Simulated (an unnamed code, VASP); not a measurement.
**Ti in VASP and in the unnamed code**

File INCAR:

```
  ALGO = Fast
  EDIFF = 1E-6
  ENCUT = 520
  GGA = PS
  ISIF = 2
  ISMEAR = 0
  LASPH = True
  LCHARG = True
  LELF = True
  LREAL = False
  LVHAR = True
  LWAVE = False
  NBANDS = 19
  NELM = 100
  PREC = Accurate
  SIGMA = 0.15
```

Contents of KPOINTS:

```
k-points
0
Gamma
  18 18 10
```

File POSCAR:

```
Ti
1.0
    3.0679977748      0.0000000000      0.0000000000
   -1.5339988874      2.6569640117      0.0000000000
    0.0000000000      0.0000000000      4.6860000000
Ti
2
Direct
    0.3333333333      0.6666666667      0.2500000000
    0.6666666667      0.3333333333      0.7500000000
```

Input for the unnamed code:

```yaml
crystal:
  lattice:
    - [3.0679977748, 0.0, 0.0]
    - [-1.5339988874, 2.6569640117, 0.0]
    - [0.0, 0.0, 4.686]
  atoms:
    - { symbol: Ti, position: [0.3333333333, 0.6666666667, 0.25] }
    - { symbol: Ti, position: [0.6666666667, 0.3333333333, 0.75] }
basis:
  ecutwfc: 420
kpoints:
  mp_grid: { grid: [18, 18, 10] }
hamiltonian:
  xc: pbesol
scf:
  occupations: { method: gaussian, width: 0.15 }
output:
  forces: true
  stress: true
  eigenvalues: true
  write_density: true
  write_potential: true
  elf: true
  volumetric_format: npy
```

Change from the starting cell: strain +0.040 along x and y, +0.000 along z, atoms carried along.

Alike in both runs: task single point; functional PBEsol; k mesh 18 × 18 × 10; occupations gaussian, width 0.15 eV; no spin polarisation.

```csv
,VASP,unnamed code
version,VASP 6.6.1,unnamed code
potentials or method,"VASP PAW PBE potentials, release 64 (Ti_sv)","scalar-relativistic, plane waves, PAW"
plane-wave cutoff (eV),520,420
valence electrons in the cell,24,24
```

|  | VASP | unnamed code | unnamed code less VASP |
| --- | --- | --- | --- |
| gap on the k mesh at the Fermi level (eV) | none | none | - |
| pressure (GPa) | -12.5 | -12.4 | +0.12 |
| traceless stress, the component that is largest in VASP (GPa) | 1.88 | 1.90 | +0.018 |

VASP's potentials were made for PBE, not for PBEsol. A gap of «none» marks a metal or a gap that the smearing closes.

How long it took:

- unnamed code: 14 s of wall time on 1 thread of an Intel Xeon at 2.5 GHz (Skylake/Cascade Lake), started by `dft run input.yaml --threads 1 --pin off --max-ram 2560MiB --backend cpu --events-out ev --progress --plain --runs-dir out`.

Each run was timed once on a shared host, so it is rough. A time includes anything else that the run computed. The unnamed code was a development build. These times show the scale of the cost.
